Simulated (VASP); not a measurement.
TaN: single point with PBE+D3(BJ)

Crystal: TaN.

```
Ta N
1.0
     0.00000    2.21132    2.21132
     2.21132    0.00000    2.21132
     2.21132    2.21132    0.00000
Ta N
1 1
Direct
  0.50000 0.50000 0.50000
  0.00000 0.00000 0.00000
```

```yaml
Program: VASP 6.6.1
Task: single point
Functional: PBE
Dispersion: D3(BJ)
Potentials_or_basis: VASP PAW PBE potentials, release 64 (Ta_pv, N)
Cutoff: 600 eV
k_mesh: 8 × 8 × 8
Occupations: gaussian, width 0.1 eV
Spin: no spin polarisation
Dipole_correction: no
Further_INCAR_settings: ALGO = Normal; EDIFF = 1e-06; NBANDS = 15
```

The pressure is -7.6 GPa and the band gap on the k mesh is zero (bands 8 and 9 overlap by 3.91 eV). The dispersion energy per atom is -0.464 eV.

Levels at points of the mesh, in eV from the Fermi level:
```tsv
k point	band 5	band 6	band 7	band 8	band 9	band 10	band 11	band 12
(0.00, 0.00, 0.00)	-3.83	-3.83	-3.83	-2.11	-2.11	-2.11	0.01	0.01
(0.50, 0.00, 0.00)	-10.29	-7.51	-7.51	1.80	1.80	1.89	3.71	7.30
(0.50, 0.50, 0.00)	-6.66	-5.41	-4.65	-4.65	2.01	3.40	3.40	4.31
```

It took 9.9 s on 1 thread of Intel Xeon 8481C, with other jobs on the host, peak memory 0.17 GiB.

Caveat: the cell stands under tension; spin-orbit coupling is left out, which moves the levels of the heavy elements.
